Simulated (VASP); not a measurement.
# Mg (Fm-3m) in VASP: notebook, part 2 of 2

VASP 6.6.1. Earlier steps stand in the parts before.

## Step 4: Electric field gradients, PBE (volume scaled by 0.98)

File INCAR:

```
ALGO = Normal ; EDIFF = 1E-8
ENCUT = 520 ; GGA = PE
ISIF = 2 ; ISMEAR = -1
LASPH = True ; LCHARG = False
LEFG = True ; LREAL = False
LWAVE = False ; NBANDS = 7
NELM = 80 ; PREC = Accurate
SIGMA = 0.08
```

File KPOINTS:

```
k-points
0
Gamma
  13 13 13
```

File POSCAR:

```
Mg
1.0
    0.0000000000      2.2460212076      2.2460212076
    2.2460212076      0.0000000000      2.2460212076
    2.2460212076      2.2460212076      0.0000000000
Mg
1
Direct
    0.0000000000      0.0000000000      0.0000000000
```

Potentials or basis: VASP PAW PBE potentials, release 64 (Mg).

Launch:

```bash
$ cat potpaw_PBE.64/Mg/POTCAR > POTCAR
$ mpirun -np 1 vasp_std > vasp.out
```

OUTCAR:

```text
EDIFF = 1E-8
   ENCUT = 520
   GGA = PE
   ISIF = 2
   ISMEAR = -1
   LASPH = True
   LREAL = False
   NELM = 80
   PREC = Accurate

 ion  position               nearest neighbor table
   1  0.000  0.000  0.000-

  LATTYP: Found a face centered cubic cell.
 ALAT       =     4.4920424152

  Lattice vectors:

 A1 = (   0.0000000000,   2.2460212076,   2.2460212076)
 A2 = (   2.2460212076,   0.0000000000,   2.2460212076)
 A3 = (   2.2460212076,   2.2460212076,   0.0000000000)

Analysis of symmetry for initial positions (statically):
=====================================================================
 Subroutine PRICEL returns:
 Original cell was already a primitive cell.

 Routine SETGRP: Setting up the symmetry group for a
 face centered cubic supercell.

 Subroutine GETGRP returns: Found 48 space group operations
 (whereof 48 operations were pure point group operations)
 out of a pool of 48 trial point group operations.

The static configuration has the point symmetry O_h .

Analysis of symmetry for dynamics (positions and initial velocities):
=====================================================================
 Subroutine PRICEL returns:
 Original cell was already a primitive cell.

 Routine SETGRP: Setting up the symmetry group for a
 face centered cubic supercell.

 Subroutine GETGRP returns: Found 48 space group operations
 (whereof 48 operations were pure point group operations)
 out of a pool of 48 trial point group operations.

The dynamic configuration has the point symmetry O_h .

 Subroutine INISYM returns: Found 48 space group operations
[... 148 lines left out ...]

 k-point     1 :       0.0000    0.0000    0.0000
  band No.  band energies     occupation
      1      -4.2870      2.00000
      2      15.1301      0.00000
      3      15.1301      0.00000
      4      15.1301      0.00000
      5      17.1308      0.00000
      6      17.1308      0.00000
      7      17.1308      0.00000
[... 221 lines left out ...]
 k-point    24 :       0.4615    0.1538    0.0000
  band No.  band energies     occupation
      1      -0.1329      2.00000
      2       3.6969      0.00001
      3      10.6081      0.00000
      4      11.8073      0.00000
      5      13.1396      0.00000
      6      18.2568      0.00000
      7      20.0016      0.00000

 [... further k-points ...]

------------------------ aborting loop because EDIFF is reached ----------------------------------------

  FORCE on cell =-STRESS in cart. coord.  units (eV):
  Direction    XX          YY          ZZ          XY          YZ          ZX
  --------------------------------------------------------------------------------------
  -------------------------------------------------------------------------------------
  Total        0.0909927      0.0909927      0.0909927      0.0000000      0.0000000     -0.0000000
  in kB        6.4334772      6.4334772      6.4334772      0.0000000      0.0000000     -0.0000000
  external PRESSURE =       6.4334772 kB  Pullay stress =       0.0000000 kB

 VOLUME and BASIS-vectors are now :
 -----------------------------------------------------------------------------
  energy-cutoff  :      520.00
  volume of cell :       22.66
      direct lattice vectors                 reciprocal lattice vectors
     0.000000000  2.246021208  2.246021208    -0.222615886  0.222615886  0.222615886
     2.246021208  0.000000000  2.246021208     0.222615886 -0.222615886  0.222615886
     2.246021208  2.246021208  0.000000000     0.222615886  0.222615886 -0.222615886

 POSITION                                       TOTAL-FORCE (eV/Angst)
 -----------------------------------------------------------------------------------
      0.00000      0.00000      0.00000         0.000000     -0.000000     -0.000000
 -----------------------------------------------------------------------------------
    total drift:                               -0.000000      0.000000     -0.000000

  FREE ENERGIE OF THE ION-ELECTRON SYSTEM (eV)
  ---------------------------------------------------
  free  energy   TOTEN  =        -1.4975622188 eV

  energy  without entropy=       -1.4885222744  energy(sigma->0) =       -1.49304225

 Electric field gradients (V/A^2)
---------------------------------------------------------------------
 ion       V_xx      V_yy      V_zz      V_xy      V_xz      V_yz
---------------------------------------------------------------------
   1       0.000    -0.000    -0.000    -0.000    -0.000    -0.000
---------------------------------------------------------------------

 Electric field gradients after diagonalization (V/A^2)
 (convention: |V_zz| > |V_xx| > |V_yy|)
----------------------------------------------------------------------
 ion       V_xx      V_yy      V_zz     asymmetry (V_yy - V_xx)/ V_zz
----------------------------------------------------------------------
   1       0.000     0.000    -0.000       0.000
----------------------------------------------------------------------

           NMR quadrupolar parameters

 Cq : quadrupolar parameter    Cq=e*Q*V_zz/h
 eta: asymmetry parameters     (V_yy - V_xx)/ V_zz
 Q  : nuclear electric quadrupole moment in mb (millibarn)
----------------------------------------------------------------------
 ion       Cq(MHz)       eta       Q (mb)
----------------------------------------------------------------------
   1      -0.000       0.000       1.000
----------------------------------------------------------------------
```

OSZICAR:

```text
N       E                     dE             d eps       ncg     rms          rms(c)
DAV:   1    -0.665145236880E+00   -0.66515E+00   -0.80776E+02  1260   0.194E+02
DAV:   2    -0.150131116593E+01   -0.83617E+00   -0.78413E+00  1561   0.116E+01
DAV:   3    -0.150474121517E+01   -0.34300E-02   -0.34295E-02  1554   0.915E-01
DAV:   4    -0.150474722996E+01   -0.60148E-05   -0.60146E-05  1806   0.281E-02
DAV:   5    -0.150474724281E+01   -0.12847E-07   -0.12624E-07  1519   0.703E-04    0.650E-01
DAV:   6    -0.150133152366E+01    0.34157E-02   -0.40293E-04  1505   0.123E-01    0.416E-01
DAV:   7    -0.149755664587E+01    0.37749E-02   -0.16444E-03  1477   0.214E-01    0.237E-02
DAV:   8    -0.149756264370E+01   -0.59978E-05   -0.85178E-06  1792   0.169E-02    0.503E-03
DAV:   9    -0.149756239794E+01    0.24576E-06   -0.59397E-07  1554   0.312E-03    0.570E-04
DAV:  10    -0.149756222659E+01    0.17135E-06   -0.45196E-09  1736   0.344E-04    0.477E-05
DAV:  11    -0.149756221327E+01    0.13317E-07   -0.36694E-11   959   0.399E-05    0.291E-05
DAV:  12    -0.149756221885E+01   -0.55739E-08   -0.32090E-12   742   0.129E-05
   1 F= -.14975622E+01 E0= -.14930422E+01  d E =-.903994E-02
```

Wall time 6.8 s (1 thread of Intel Xeon Platinum 8375C at 2.90GHz (Ice Lake), shared host); peak memory 0.14 GiB.

Results:

```yaml
Free_energy: -1.4976 eV
Pressure: 0.6 GPa
Band_gap_on_the_k_mesh: zero (band 1 reaches 3.50 eV, above the bottom of band 2 at 1.65 eV)
```

Caveat: without QUAD_EFG the Cq values of the log hold for a quadrupole moment of 1 mb, not for the nuclei.

## Step 5: Electric field gradients, PBE (volume scaled by 1.02)

File INCAR:

```
PREC = Accurate
ENCUT = 520
EDIFF = 1E-8
ISMEAR = -1
SIGMA = 0.08
LREAL = F
LASPH = T
NELM = 100
ALGO = Normal
ISIF = 2
LWAVE = F
LCHARG = F
GGA = PE
LEFG = T
NBANDS = 7
```

File KPOINTS:

```
Automatic mesh
0
Gamma
  13 13 13
```

File POSCAR:

```
Mg
1.0
    0.0000000000      2.2761727411      2.2761727411
    2.2761727411      0.0000000000      2.2761727411
    2.2761727411      2.2761727411      0.0000000000
Mg
1
Direct
    0.0000000000      0.0000000000      0.0000000000
```

Potentials or basis: VASP PAW PBE potentials, release 64 (Mg).

Launch:

```bash
$ cat potpaw_PBE.64/Mg/POTCAR > POTCAR
$ mpirun -np 1 vasp_std > vasp.out
```

OUTCAR:

```text
PREC = Accurate
   ENCUT = 520
   EDIFF = 1E-8
   ISMEAR = -1
   LREAL = F
   LASPH = T
   NELM = 100
   ISIF = 2
   GGA = PE

 ion  position               nearest neighbor table
   1  0.000  0.000  0.000-

  LATTYP: Found a face centered cubic cell.
 ALAT       =     4.5523454822

  Lattice vectors:

 A1 = (   0.0000000000,   2.2761727411,   2.2761727411)
 A2 = (   2.2761727411,   0.0000000000,   2.2761727411)
 A3 = (   2.2761727411,   2.2761727411,   0.0000000000)

Analysis of symmetry for initial positions (statically):
=====================================================================
 Subroutine PRICEL returns:
 Original cell was already a primitive cell.

 Routine SETGRP: Setting up the symmetry group for a
 face centered cubic supercell.

 Subroutine GETGRP returns: Found 48 space group operations
 (whereof 48 operations were pure point group operations)
 out of a pool of 48 trial point group operations.

The static configuration has the point symmetry O_h .

Analysis of symmetry for dynamics (positions and initial velocities):
=====================================================================
 Subroutine PRICEL returns:
 Original cell was already a primitive cell.

 Routine SETGRP: Setting up the symmetry group for a
 face centered cubic supercell.

 Subroutine GETGRP returns: Found 48 space group operations
 (whereof 48 operations were pure point group operations)
 out of a pool of 48 trial point group operations.

The dynamic configuration has the point symmetry O_h .

 Subroutine INISYM returns: Found 48 space group operations
 (whereof 48 operations are pure point group operations),
 and found     1 'primitive' translations

----------------------------------------------------------------------------------------

                                     Primitive cell

  volume of cell :      23.5855

  direct lattice vectors                    reciprocal lattice vectors
     0.000000000  2.276172741  2.276172741    -0.219666984  0.219666984  0.219666984
     2.276172741  0.000000000  2.276172741     0.219666984 -0.219666984  0.219666984
     2.276172741  2.276172741  0.000000000     0.219666984  0.219666984 -0.219666984

  length of vectors
     3.218994361  3.218994361  3.218994361     0.380474376  0.380474376  0.380474376

  position of ions in fractional coordinates (direct lattice)
     0.000000000  0.000000000  0.000000000

  ion indices of the primitive-cell ions
   primitive index   ion index
                 1           1

----------------------------------------------------------------------------------------

 KPOINTS: Automatic mesh

Automatic generation of k-mesh.
 Grid dimensions read from file:
 generate k-points for:   13   13   13

 Generating k-lattice:

  Cartesian coordinates                     Fractional coordinates (reciprocal lattice)
[... 65 lines left out ...]
   NFREE  =      0    steps in history (QN), initial steepest desc. (CG)
   ISIF   =      2    stress and relaxation
   ISYM   =      2    0-nonsym 1-usesym 2-fastsym
   POTIM  = 0.5000    time-step for ionic-motion
   TEBEG  =    0.0;   TEEND  =   0.0 temperature during run
   PSTRESS=    0.0 pullay stress
   NELECT =       2.0000    total number of electrons
   NUPDOWN=      -1.0000    fix difference up-down
   EMIN   =  10.00;   EMAX   =-10.00  energy-range for DOS
   EFERMI =   0.00;   METHOD = LEGACY
   ISMEAR =    -1;   SIGMA  =   0.08  broadening in eV -4-tet -1-fermi 0-gaus
   EFERMI_NEDOS =   21; number of points for ismear=-14 and -15
   IALGO  =     38    algorithm
   IMIX   =      4    mixing-type and parameters
     AMIX     =   0.40;   BMIX     =  1.00
     AMIX_MAG =   1.60;   BMIX_MAG =  1.00
  volume/ion in A,a.u.               =      23.59       159.16
  Fermi-wavevector in a.u.,A,eV,Ry     =   0.719233  1.359153  7.038241  0.517296
  Thomas-Fermi vector in A             =   1.808376
   LORBIT       =      0    0 simple, 1 ext, 2 COOP (PROOUT), +10 PAW based schemes
   GGA     = PE    functional components
   LHFCALC =     F    Hartree Fock is set to
   AEXX    =    0.0000 exact exchange contribution
   IVDW    =     0    specifies the selected vdW correction
   LEPSILON=     F    determine dielectric tensor
   LRPA    =     F    only Hartree local field effects (RPA)
 non-spin polarized calculation
  energy-cutoff  :      520.00
  volume of cell :       23.59
 maximum number of plane-waves:       646
   NGX = 11   NGY = 11   NGZ = 11

 number of electron       2.0000000 magnetization

 Free energy of the ion-electron system (eV)
  ---------------------------------------------------
  ext. energy  EPLUGINS =         0.00000000
  ---------------------------------------------------
  free energy    TOTEN  =        -1.49705969 eV

  energy without entropy =       -1.48769116  energy(sigma->0) =       -1.49237543

 E-fermi :   2.4856     XC(G=0):  -8.4084

 val. band max:        2.4653156204   @ k =  -0.3077   0.3846   0.0769
 cond. band min:       2.5421116190   @ k =   0.4615   0.0769   0.0000
 fundamental gap:      0.0767959986
 Fermi energy:         2.4856270897

 k-point     1 :       0.0000    0.0000    0.0000
  band No.  band energies     occupation
      1      -4.3227      2.00000
      2      14.6756      0.00000
      3      14.6756      0.00000
      4      14.6756      0.00000
      5      16.4657      0.00000
      6      16.4657      0.00000
      7      16.4657      0.00000
[... 221 lines left out ...]
 k-point    24 :       0.4615    0.1538    0.0000
  band No.  band energies     occupation
      1      -0.2720      2.00000
      2       3.4612      0.00001
      3      10.2268      0.00000
      4      11.3587      0.00000
      5      12.6269      0.00000
      6      17.6514      0.00000
      7      19.3306      0.00000

 [... further k-points ...]

------------------------ aborting loop because EDIFF is reached ----------------------------------------

  FORCE on cell =-STRESS in cart. coord.  units (eV):
  Direction    XX          YY          ZZ          XY          YZ          ZX
  --------------------------------------------------------------------------------------
  -------------------------------------------------------------------------------------
  Total       -0.1137045     -0.1137045     -0.1137045     -0.0000000      0.0000000      0.0000000
  in kB       -7.7240063     -7.7240063     -7.7240063     -0.0000000      0.0000000      0.0000000
  external PRESSURE =      -7.7240063 kB  Pullay stress =       0.0000000 kB

 VOLUME and BASIS-vectors are now :
 -----------------------------------------------------------------------------
  energy-cutoff  :      520.00
  volume of cell :       23.59
      direct lattice vectors                 reciprocal lattice vectors
     0.000000000  2.276172741  2.276172741    -0.219666984  0.219666984  0.219666984
     2.276172741  0.000000000  2.276172741     0.219666984 -0.219666984  0.219666984
     2.276172741  2.276172741  0.000000000     0.219666984  0.219666984 -0.219666984

 POSITION                                       TOTAL-FORCE (eV/Angst)
 -----------------------------------------------------------------------------------
      0.00000      0.00000      0.00000        -0.000000      0.000000      0.000000
 -----------------------------------------------------------------------------------
    total drift:                                0.000000     -0.000000     -0.000000

  FREE ENERGIE OF THE ION-ELECTRON SYSTEM (eV)
  ---------------------------------------------------
  free  energy   TOTEN  =        -1.4970596945 eV

  energy  without entropy=       -1.4876911560  energy(sigma->0) =       -1.49237543

 Electric field gradients (V/A^2)
---------------------------------------------------------------------
 ion       V_xx      V_yy      V_zz      V_xy      V_xz      V_yz
---------------------------------------------------------------------
   1      -0.000    -0.000     0.000    -0.000    -0.000    -0.000
---------------------------------------------------------------------

 Electric field gradients after diagonalization (V/A^2)
 (convention: |V_zz| > |V_xx| > |V_yy|)
----------------------------------------------------------------------
 ion       V_xx      V_yy      V_zz     asymmetry (V_yy - V_xx)/ V_zz
----------------------------------------------------------------------
   1       0.000     0.000    -0.000       0.000
----------------------------------------------------------------------

           NMR quadrupolar parameters

 Cq : quadrupolar parameter    Cq=e*Q*V_zz/h
 eta: asymmetry parameters     (V_yy - V_xx)/ V_zz
 Q  : nuclear electric quadrupole moment in mb (millibarn)
----------------------------------------------------------------------
 ion       Cq(MHz)       eta       Q (mb)
----------------------------------------------------------------------
   1      -0.000       0.000       1.000
----------------------------------------------------------------------
```

OSZICAR:

```text
N       E                     dE             d eps       ncg     rms          rms(c)
DAV:   1    -0.852128267097E+00   -0.85213E+00   -0.71917E+02  1246   0.185E+02
DAV:   2    -0.150131145023E+01   -0.64918E+00   -0.63163E+00  1512   0.109E+01
DAV:   3    -0.150406533485E+01   -0.27539E-02   -0.27533E-02  1694   0.779E-01
DAV:   4    -0.150406809364E+01   -0.27588E-05   -0.27590E-05  1701   0.198E-02
DAV:   5    -0.150406809563E+01   -0.19955E-08   -0.18907E-08  1617   0.426E-04    0.655E-01
DAV:   6    -0.150082428826E+01    0.32438E-02   -0.45319E-04  1463   0.131E-01    0.419E-01
DAV:   7    -0.149705326763E+01    0.37710E-02   -0.18613E-03  1463   0.230E-01    0.244E-02
DAV:   8    -0.149706022715E+01   -0.69595E-05   -0.92372E-06  1757   0.178E-02    0.525E-03
DAV:   9    -0.149705990239E+01    0.32476E-06   -0.64724E-07  1659   0.323E-03    0.542E-04
DAV:  10    -0.149705971925E+01    0.18313E-06   -0.40793E-09  1687   0.334E-04    0.757E-05
DAV:  11    -0.149705968724E+01    0.32010E-07   -0.78826E-11   994   0.594E-05    0.277E-05
DAV:  12    -0.149705969454E+01   -0.72977E-08   -0.34655E-12   742   0.136E-05
   1 F= -.14970597E+01 E0= -.14923754E+01  d E =-.936854E-02
```

Run time: 6.9 s. Hardware: 1 thread of Intel Xeon Platinum 8375C at 2.90GHz (Ice Lake), shared host; peak memory 0.14 GiB.

Results:

```
Free energy            : -1.4971 eV
Pressure               : -0.8 GPa
Band gap on the k mesh : zero (band 1 reaches 3.28 eV, above the bottom of band 2 at 1.45 eV)
```

Caveat: without QUAD_EFG the Cq values of the log hold for a quadrupole moment of 1 mb, not for the nuclei.

## Step 6: Overview

```csv
cell,gap on the mesh (eV),pressure (GPa)
"a = 3.133 Å, angles 60.0°, 1 atom",none,2.4
"a = 3.198 Å, angles 60.0°, 1 atom",none,-0.1
"a = 3.176 Å, angles 60.0°, 1 atom",none,0.6
"a = 3.219 Å, angles 60.0°, 1 atom",none,-0.8
```

Alike in all rows: task electric field gradients; level PBE; potentials or basis VASP PAW PBE potentials, release 64 (Mg); no spin polarisation; k mesh 13 × 13 × 13; cutoff (eV) 520; smearing fermi-dirac 0.08 eV.

Total energies depend on the potentials used, so only differences within one code and one set of settings carry meaning.
